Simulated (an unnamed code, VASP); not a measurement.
Two plane-wave programs on SnO3

```
CELL_PARAMETERS angstrom
0.00000 2.69965 2.69965
2.69965 0.00000 2.69965
2.69965 2.69965 0.00000
ATOMIC_POSITIONS crystal
Sn 0.00000 0.00000 0.00000
O 0.50000 0.50000 0.50000
O 0.75000 0.75000 0.75000
O 0.25000 0.25000 0.25000
```

Change from the starting cell: species swapped into the K3Sb type (Fm-3m, No. 225).

Alike in both runs: functional PBE; k mesh 5 × 5 × 5; occupations gaussian, width 0.2 eV; no spin polarisation.

The unnamed code relaxed the structure, and its values are those at the end. VASP's run is a single point on that final structure, the one shown.

|  | VASP | unnamed code |
| --- | --- | --- |
| version | VASP 6.6.1 | unnamed code |
| potentials or method | VASP PAW PBE potentials, release 64 (Sn_d, O), cutoff 600 eV | scalar-relativistic, plane waves, PAW |
| valence electrons in the cell | 32 | 32 |

|  | VASP | unnamed code | unnamed code less VASP |
| --- | --- | --- | --- |
| gap on the k mesh at the Fermi level (eV) | none | none | - |
| pressure (GPa) | 0.0 | 0.0 | -0.05 |

A gap of «none» marks a metal or a gap that the smearing closes.

The k mesh is coarse, so the values compare programs but aren't converged.

Cost of the runs:

- unnamed code: 4.4 s of wall time on 1 thread of an Intel Xeon 6975P-C (Granite Rapids), started by `dft run input.yaml --threads 1 --pin off --max-ram 2560MiB --backend cpu --events-out ev --progress --plain --runs-dir out`.

Each run was timed once on a shared host, so it is rough. The unnamed code's time covers its whole relaxation, of 8 steps. The unnamed code was a development build. These times show the scale of the cost.
